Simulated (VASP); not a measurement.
# VO2 (P4_2/mnm) in VASP: density of states with PBE

Aim: the density of states of VO2 with PBE.

Everything below comes from runs of VASP 6.6.1. Logs are shortened: lines on timing, memory, paths and dates and some standing lists are left out, and cuts for length are marked.

### Step 1. The cell of the first run

Symmetry: P4_2/mnm, No. 136, tetragonal system. Conventional cell: a = 4.615 Å, b = 4.615 Å, c = 2.775 Å, α = 90.00°, β = 90.00°, γ = 90.00°. Within 2.5 Å of V (site symmetry mmm) lie 6 O at 1.91 to 1.95 Å. O (site symmetry m2m) has 3 V at 1.91 to 1.95 Å within 2.5 Å.

### Step 2. Density of states, PBE

Contents of POSCAR:

```
VO2
1.0
    4.6147198922      0.0000000000      0.0000000000
    0.0000000000      4.6147198922      0.0000000000
    0.0000000000      0.0000000000      2.7749445271
V O
2 4
Direct
    0.0000000000      0.0000000000      0.0000000000
    0.5000000000      0.5000000000      0.5000000000
    0.2985480401      0.2985480401      0.0000000000
    0.2014519599      0.7985480401      0.5000000000
    0.7014519599      0.7014519599      0.0000000000
    0.7985480401      0.2014519599      0.5000000000
```

Contents of INCAR.step1:

```
  PREC = Accurate
  ENCUT = 520
  EDIFF = 1E-6
  ISMEAR = 0
  SIGMA = 0.05
  LREAL = False
  LASPH = True
  NELM = 120
  ALGO = Normal
  ISIF = 2
  LWAVE = False
  LCHARG = True
  LMAXMIX = 4
  GGA = PE
  NBANDS = 34
  GGA_COMPAT = False
  NEDOS = 2001
  LORBIT = 11
```

Contents of KPOINTS.step1:

```
Automatic mesh
0
Gamma
  6 6 10
```

Contents of INCAR.step2:

```
  PREC = Accurate
  ENCUT = 520
  EDIFF = 1E-6
  ISMEAR = -5
  SIGMA = 0.05
  LREAL = False
  LASPH = True
  NELM = 120
  ALGO = Normal
  ISIF = 2
  LWAVE = False
  LCHARG = False
  LMAXMIX = 4
  GGA = PE
  LORBIT = 10
  NEDOS = 1001
  ICHARG = 11
  GGA_COMPAT = False
```

Contents of KPOINTS.step2:

```
Automatic mesh
0
Gamma
  9 9 15
```

Potentials or basis: VASP PAW PBE potentials, release 64 (V_sv, O).

On the command line:

```console
$ cat potpaw_PBE.64/V_sv/POTCAR potpaw_PBE.64/O/POTCAR > POTCAR
$ cp INCAR.step1 INCAR
$ cp KPOINTS.step1 KPOINTS
$ mpirun -np 1 vasp_std > vasp.out
$ cp INCAR.step2 INCAR
$ cp KPOINTS.step2 KPOINTS
$ mpirun -np 1 vasp_std > vasp.out
```

OUTCAR:

```text
PREC = Accurate
   ENCUT = 520
   EDIFF = 1E-6
   ISMEAR = -5
   LREAL = False
   LASPH = True
   NELM = 120
   ISIF = 2
   GGA = PE
   LORBIT = 10
   ICHARG = 11

 ion  position               nearest neighbor table
   1  0.000  0.000  0.000-   4 1.91   6 1.91   4 1.91   6 1.91   5 1.95   3 1.95
   2  0.500  0.500  0.500-   3 1.91   5 1.91   3 1.91   5 1.91   4 1.95   6 1.95
   3  0.299  0.299  0.000-   2 1.91   2 1.91   1 1.95
   4  0.201  0.799  0.500-   1 1.91   1 1.91   2 1.95
   5  0.701  0.701  0.000-   2 1.91   2 1.91   1 1.95
   6  0.799  0.201  0.500-   1 1.91   1 1.91   2 1.95

  LATTYP: Found a simple tetragonal cell.
 ALAT       =     4.6147198922
 C/A-ratio  =     0.6013245857

  Lattice vectors:

 A1 = (   4.6147198922,   0.0000000000,   0.0000000000)
 A2 = (   0.0000000000,   4.6147198922,   0.0000000000)
 A3 = (   0.0000000000,   0.0000000000,   2.7749445271)

Analysis of symmetry for initial positions (statically):
=====================================================================
 Subroutine PRICEL returns:
 Original cell was already a primitive cell.

 Routine SETGRP: Setting up the symmetry group for a
 simple tetragonal supercell.

 Subroutine GETGRP returns: Found 16 space group operations
 (whereof  8 operations were pure point group operations)
 out of a pool of 16 trial point group operations.

The static configuration has the point symmetry D_2h.
 The point group associated with its full space group is D_4h.

Analysis of symmetry for dynamics (positions and initial velocities):
=====================================================================
 Subroutine PRICEL returns:
 Original cell was already a primitive cell.

 Routine SETGRP: Setting up the symmetry group for a
 simple tetragonal supercell.

 Subroutine GETGRP returns: Found 16 space group operations
 (whereof  8 operations were pure point group operations)
 out of a pool of 16 trial point group operations.

The dynamic configuration has the point symmetry D_2h.
 The point group associated with its full space group is D_4h.

 Subroutine INISYM returns: Found 16 space group operations
 (whereof  8 operations are pure point group operations),
 and found     1 'primitive' translations

----------------------------------------------------------------------------------------

                                     Primitive cell
[... 113 lines left out ...]
   NUPDOWN=      -1.0000    fix difference up-down
   EMIN   =  10.00;   EMAX   =-10.00  energy-range for DOS
   EFERMI =   0.00;   METHOD = LEGACY
   ISMEAR =    -5;   SIGMA  =   0.05  broadening in eV -4-tet -1-fermi 0-gaus
   EFERMI_NEDOS =   21; number of points for ismear=-14 and -15
   IALGO  =     38    algorithm
   IMIX   =      4    mixing-type and parameters
     AMIX     =   0.40;   BMIX     =  1.00
     AMIX_MAG =   1.60;   BMIX_MAG =  1.00
  volume/ion in A,a.u.               =       9.85        66.46
  Fermi-wavevector in a.u.,A,eV,Ry     =   1.548400  2.926052 32.620548  2.397543
  Thomas-Fermi vector in A             =   2.653356
   LORBIT       =     10    0 simple, 1 ext, 2 COOP (PROOUT), +10 PAW based schemes
   GGA     = PE    functional components
   LHFCALC =     F    Hartree Fock is set to
   AEXX    =    0.0000 exact exchange contribution
   IVDW    =     0    specifies the selected vdW correction
   LEPSILON=     F    determine dielectric tensor
   LRPA    =     F    only Hartree local field effects (RPA)
 non-spin polarized calculation
 Fermi weights with tetrahedron method with Bloechl corrections
  energy-cutoff  :      520.00
  volume of cell :       59.09
 maximum number of plane-waves:      1618
 NGX is ok and might be reduce to    36

 number of electron      49.9999984 magnetization

 Free energy of the ion-electron system (eV)
  ---------------------------------------------------
  ext. energy  EPLUGINS =         0.00000000
  ---------------------------------------------------
  free energy    TOTEN  =       -51.78745028 eV

  energy without entropy =      -51.78745028  energy(sigma->0) =      -51.78745028

 E-fermi :   6.4197     XC(G=0): -11.7713

 val. band max:        6.4428761455   @ k =   0.2222   0.2222   0.2000
 cond. band min:       6.3922918322   @ k =   0.1111   0.1111   0.2000
 fundamental gap:     -0.0505843133
 Fermi energy:         6.4197017748

 k-point     1 :       0.0000    0.0000    0.0000
  band No.  band energies     occupation
      1     -59.3238      2.00000
      2     -59.3150      2.00000
      3     -33.1821      2.00000
      4     -33.1821      2.00000
      5     -33.1285      2.00000
      6     -33.1114      2.00000
[... 781 lines left out ...]
     29       7.6347      0.00000
     30       7.9294      0.00000

 [... further k-points ...]

------------------------ aborting loop because EDIFF is reached ----------------------------------------

  FORCE on cell =-STRESS in cart. coord.  units (eV):
  Direction    XX          YY          ZZ          XY          YZ          ZX
  --------------------------------------------------------------------------------------
  -------------------------------------------------------------------------------------
  Total        0.2992985      0.2992985      0.3673426     -0.0000000      0.0000000      0.0000000
  in kB        8.1146576      8.1146576      9.9594843     -0.0000000      0.0000000      0.0000000
  external PRESSURE =       8.7295998 kB  Pullay stress =       0.0000000 kB

 VOLUME and BASIS-vectors are now :
 -----------------------------------------------------------------------------
  energy-cutoff  :      520.00
  volume of cell :       59.09
      direct lattice vectors                 reciprocal lattice vectors
     4.614719892  0.000000000  0.000000000     0.216697876  0.000000000  0.000000000
     0.000000000  4.614719892  0.000000000     0.000000000  0.216697876  0.000000000
     0.000000000  0.000000000  2.774944527     0.000000000  0.000000000  0.360367564

 POSITION                                       TOTAL-FORCE (eV/Angst)
 -----------------------------------------------------------------------------------
      0.00000      0.00000      0.00000         0.000000      0.000000      0.000000
      2.30736      2.30736      1.38747         0.000000      0.000000      0.000000
      1.37772      1.37772      0.00000        -0.031816     -0.031816      0.000000
      0.92964      3.68508      1.38747         0.031816     -0.031816      0.000000
      3.23700      3.23700      0.00000         0.031816      0.031816      0.000000
      3.68508      0.92964      1.38747        -0.031816      0.031816      0.000000
 -----------------------------------------------------------------------------------
    total drift:                               -0.000000      0.000000      0.000000

  FREE ENERGIE OF THE ION-ELECTRON SYSTEM (eV)
  ---------------------------------------------------
  free  energy   TOTEN  =       -51.7874502826 eV

  energy  without entropy=      -51.7874502826  energy(sigma->0) =      -51.78745028

 total charge

# of ion       s       p       d       tot
------------------------------------------
    1        2.285   6.343   2.930  11.558
    2        2.285   6.343   2.930  11.558
    3        1.573   3.470   0.000   5.044
    4        1.573   3.470   0.000   5.044
    5        1.573   3.470   0.000   5.044
    6        1.573   3.470   0.000   5.044
--------------------------------------------------
tot         10.863  26.567   5.860  43.290
```

OUTCAR.step1:

```text
PREC = Accurate
   ENCUT = 520
   EDIFF = 1E-6
   ISMEAR = 0
   LREAL = False
   LASPH = True
   NELM = 120
   ISIF = 2
   GGA = PE
[... 1131 lines left out ...]

  FREE ENERGIE OF THE ION-ELECTRON SYSTEM (eV)
  ---------------------------------------------------
  free  energy   TOTEN  =       -51.7882192654 eV

  energy  without entropy=      -51.7797511097  energy(sigma->0) =      -51.78398519

 total charge

# of ion       s       p       d       tot
------------------------------------------
    1        2.285   6.343   2.931  11.558
    2        2.285   6.343   2.931  11.558
    3        1.573   3.470   0.000   5.044
    4        1.573   3.470   0.000   5.044
    5        1.573   3.470   0.000   5.044
    6        1.573   3.470   0.000   5.044
--------------------------------------------------
tot         10.863  26.567   5.861  43.291
```

OSZICAR.step1:

```text
N       E                     dE             d eps       ncg     rms          rms(c)
DAV:   1     0.636196279683E+03    0.63620E+03   -0.27772E+04  4080   0.162E+03
DAV:   2    -0.105358309997E+02   -0.64673E+03   -0.60774E+03  4362   0.499E+02
DAV:   3    -0.677449642456E+02   -0.57209E+02   -0.56168E+02  4364   0.153E+02
DAV:   4    -0.688309208725E+02   -0.10860E+01   -0.10830E+01  4916   0.211E+01
DAV:   5    -0.688431419035E+02   -0.12221E-01   -0.12218E-01  4546   0.235E+00    0.487E+01
DAV:   6    -0.565000462892E+02    0.12343E+02   -0.76281E+01  5070   0.828E+01    0.259E+01
DAV:   7    -0.543881036326E+02    0.21119E+01   -0.41296E+01  4598   0.727E+01    0.233E+01
DAV:   8    -0.520284915278E+02    0.23596E+01   -0.36692E+00  4154   0.205E+01    0.611E+00
DAV:   9    -0.517864358549E+02    0.24206E+00   -0.52309E-01  5058   0.718E+00    0.135E+00
DAV:  10    -0.517890289507E+02   -0.25931E-02   -0.77495E-02  4166   0.214E+00    0.703E-01
DAV:  11    -0.517917481289E+02   -0.27192E-02   -0.30014E-03  4378   0.622E-01    0.617E-01
DAV:  12    -0.517886982554E+02    0.30499E-02   -0.76972E-03  4836   0.116E+00    0.187E-01
DAV:  13    -0.517882667457E+02    0.43151E-03   -0.62592E-04  4138   0.237E-01    0.102E-01
DAV:  14    -0.517882250477E+02    0.41698E-04   -0.26047E-04  4160   0.851E-02    0.290E-02
DAV:  15    -0.517882199433E+02    0.51044E-05   -0.11981E-05  4142   0.430E-02    0.838E-03
DAV:  16    -0.517882192654E+02    0.67788E-06   -0.41610E-06  3028   0.139E-02
   1 F= -.51788219E+02 E0= -.51783985E+02  d E =-.846816E-02
```

Run time: 100 s. Hardware: 1 thread of Intel Xeon 6975P-C (Granite Rapids), shared host; peak memory 0.28 GiB.

Results:

| Quantity | Value |
| --- | --- |
| Valence electrons inside the program's atomic spheres | V 11.56; O 5.04 |

Caveat: the run has no spin polarisation; semilocal functionals often make such compounds metallic where correlation or magnetic order opens a gap, which also shifts bond lengths; tetrahedron occupations give inexact forces and stress in metals.
